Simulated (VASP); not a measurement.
**SnSe: electric field gradients with PBE**

Crystal: SnSe.

```xyz
2
Lattice="0.0000 3.0721 2.8896 3.0721 0.0000 2.8896 3.0721 3.0721 0.0000" Properties=species:S:1:pos:R:3 pbc="T T T"
Sn    0.0000    0.0000    0.0000
Se    3.0721    3.0721    2.8896
```

This cell differs from its parent crystal: z stretched by -4 % at fixed volume.

```json
{"Program": "VASP 6.6.1", "Task": "electric field gradients", "Functional": "PBE", "Potentials or basis": "VASP PAW PBE potentials, release 64 (Sn_d, Se)", "Cutoff": "400 eV", "k mesh": "7 × 7 × 7", "Occupations": "fermi-dirac, width 0.01 eV", "Spin": "no spin polarisation", "Dipole correction": "no", "Further INCAR settings": "ALGO = Normal; EDIFF = 1e-08; NBANDS = 17"}
```

The pressure is 1.5 GPa. The band gap on the k mesh is 0.58 eV (least direct gap 0.59 eV) and the largest electric field gradient by atom is Sn -86.5; Se -11.1 V/Å².

Stress tensor (GPa, compression positive):
```
-1.25  0.00  0.00
 0.00 -1.25  0.00
 0.00  0.00  6.99
```

Levels at points of the mesh, in eV from the valence-band top:
```
           k point  band 6  band 7  band 8  band 9  band 10  band 11  band 12  band 13  band 14  band 15
(0.00, 0.00, 0.00)  -13.97   -5.13   -2.70   -2.09    -2.09     3.76     3.76     5.28     5.65     5.65
```

Electric field gradients, principal values (V/Å²):
```tsv
atom	least	middle	greatest (by size)
1 Sn	43.232	43.234	-86.466
2 Se	5.555	5.555	-11.110
```

Run time: 23 s on 1 thread of Intel(R) Xeon(R) Platinum 8488C (Sapphire Rapids), with other jobs on the host, peak memory 0.17 GiB.

Caveat: the stress differs along the axes, from -1 to 7 GPa; semilocal functionals underestimate gaps, and a narrow one can read as zero; without QUAD_EFG the Cq values of the log hold for a quadrupole moment of 1 mb, not for the nuclei; spin-orbit coupling is left out, which moves the levels of the heavy elements. A k mesh can miss the band edges.
